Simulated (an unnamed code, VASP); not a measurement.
**One calculation of Te5As, two programs**

```xyz
6
Lattice="3.9104 2.2577 3.6789 -3.9104 2.2577 3.6789 0.0000 -4.5154 3.6789" Properties=species:S:1:pos:R:3 pbc="T T T"
Te    0.0000    0.0000    1.7182
Te    0.0000    0.0000    9.3187
Te   -1.9552   -1.1288    3.6789
Te    1.9552   -1.1288    3.6789
Te    0.0000    2.2577    3.6789
As    0.0000    0.0000    5.5184
```

Alike in both runs: functional PBE; k mesh 6 × 6 × 6; occupations gaussian, width 0.1 eV; no spin polarisation.

The unnamed code relaxed the structure, and its values are those at the end. VASP's run is a single point on that final structure, the one shown.

|  | VASP | unnamed code |
| --- | --- | --- |
| version | VASP 6.6.1 | unnamed code |
| potentials or method | VASP PAW PBE potentials, release 64 (Te, As) | scalar-relativistic, plane waves, PAW |
| plane-wave cutoff (eV) | 520 | 420 |
| valence electrons in the cell | 35 | 95 |

```csv
,VASP,unnamed code,unnamed code less VASP
gap on the k mesh at the Fermi level (eV),none,none,-
pressure (GPa),0.0,0.0,+0.02
rms of the force components (eV/Å),0.003,0.003,+0.0005
```

A gap of «none» marks a metal or a gap that the smearing closes. With one functional, cell and mesh, what is left measures potentials, basis and numerics. VASP's potentials hold 35 valence electrons a cell and the unnamed code's 95, so a difference there can come from the potentials and not from the codes.

Neither program's run includes spin-orbit coupling.

Run times:

|  | unnamed code | VASP |
| --- | --- | --- |
| wall time | 141 s | not given |
| run on | 1 thread | 1 core |
| processor | Arm Neoverse V1 | Intel Xeon Platinum 8259CL (Skylake/Cascade Lake) |
| launch command | `dft run input.yaml --threads 1 --pin off --max-ram 2560MiB --backend cpu --events-out ev --progress --plain --runs-dir out` | `mpirun -np 1 vasp_std > vasp.out` |

Each run was timed once on a host shared with other jobs, which can slow it. The unnamed code's time covers its whole relaxation, of 5 steps. The unnamed code was a development build.
